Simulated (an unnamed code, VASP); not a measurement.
## NiO in VASP and in the unnamed code

File INCAR:

```
SYSTEM = NiO
ALGO = Normal ; EDIFF = 1E-6
ENCUT = 600 ; GGA = PS
GGA_COMPAT = .False. ; ISIF = 2
ISMEAR = 0 ; ISPIN = 2
LASPH = .True. ; LCHARG = .False.
LDAU = .True. ; LDAUJ = 0 0
LDAUL = 2 -1 ; LDAUPRINT = 1
LDAUTYPE = 2 ; LDAUU = 7.5 0
LMAXMIX = 4 ; LORBIT = 11
LREAL = .False. ; LWAVE = .False.
MAGMOM = 1.74 1.74 0.19 0.19 ; NBANDS = 28
NELM = 200 ; PREC = Accurate
SIGMA = 0.05
```

The input KPOINTS:

```
k-points
0
Gamma
  9 9 9
  0 0 0
```

Contents of POSCAR:

```
NiO
1.0
    0.0000000000      2.0913095100      2.0913095100
    2.0913095100      0.0000000000      2.0913095100
    4.1826190200      4.1826190200      0.0000000000
Ni O
2 2
Direct
    0.0000000000      0.0000000000      0.0000000000
    0.0000000000      0.0000000000      0.5000000000
    0.5000000000      0.5000000000      0.2500000000
    0.5000000000      0.5000000000      0.7500000000
```

Input for the unnamed code:

```yaml
crystal:
  lattice:
    - [0.0, 2.09130951, 2.09130951]
    - [2.09130951, 0.0, 2.09130951]
    - [4.18261902, 4.18261902, 0.0]
  atoms:
    - { symbol: Ni, position: [0.0, 0.0, 0.0], spin: 1.0 }
    - { symbol: O, position: [0.5, 0.5, 0.25] }
    - { symbol: Ni, position: [0.0, 0.0, 0.5], spin: 1.0 }
    - { symbol: O, position: [0.5, 0.5, 0.75] }
basis:
  ecutwfc: 420
  ecutrho_ratio: 4
kpoints:
  mp_grid: { grid: [9, 9, 9] }
hamiltonian:
  xc: pbesol
  hubbard:
    sites: [{ site: 0, l: d, u_eff: 7.5 }, { site: 2, l: d, u_eff: 7.5 }]
scf:
  occupations: { method: gaussian, width: 0.05 }
  lower_state_search: "off"
  max_iter: 150
output:
  forces: true
  stress: true
  eigenvalues: true
  populations: true
  hubbard: { sites: [{ site: 0, l: d }, { site: 2, l: d }] }
magnetization:
  spin_polarized: true
  initial_magnetization: 2.0
  spin_locking: { lock_magnetization: soft, n_iters: 6 }
```

Alike in both runs: task single point; functional PBEsol; k mesh 9 × 9 × 9; occupations gaussian, width 0.05 eV; collinear spin; Hubbard terms Ni d U = 7.5 eV.

```csv
,VASP,unnamed code
version,VASP 6.6.1,unnamed code
potentials or method,"VASP PAW PBE potentials, release 64 (Ni, O)","scalar-relativistic, plane waves, PAW"
plane-wave cutoff (eV),600,420
valence electrons in the cell,32,48
```

VASP gave:

| Property | Result |
| --- | --- |
| gap on the k mesh at the Fermi level (eV) | 2.84 |
| least direct gap on the mesh (eV) | 2.84 |
| pressure (GPa) | -10.2 |
| net moment per atom (μB) | 1.00 |
| size of the moment on the site where the two differ most (μB) | 1.86 |

Problem. What did the unnamed code give for the same quantities?

Solution. gap on the k mesh at the Fermi level (eV): 2.25; least direct gap on the mesh (eV): 2.25; pressure (GPa): 3.9; net moment per atom (μB): 1.00; size of the moment on the site where the two differ most (μB): 1.74.

VASP's potentials were made for PBE, not for PBEsol. Site moments also hang on the region over which each program counts them. The programs project onto different local orbitals, so the same U acts differently, and such runs can settle in different states. VASP's potentials hold 32 valence electrons a cell and the unnamed code's 48, so a difference there can come from the potentials and not from the codes. The unnamed code's warnings: stress scf threshold loose.

Cost of the runs:

- unnamed code: 7.3 s of wall time on 2 threads of an Intel Xeon 6975P-C (Granite Rapids), started by `dft run input.yaml --threads 2 --pin off --max-ram 3072MiB --backend cpu --events-out ev --progress --plain --runs-dir out`.

Each time is that of a single run on a host shared with other jobs, which can slow it. A run may also have computed things that aren't shown. The unnamed code was a development build. These times show the scale of the cost.
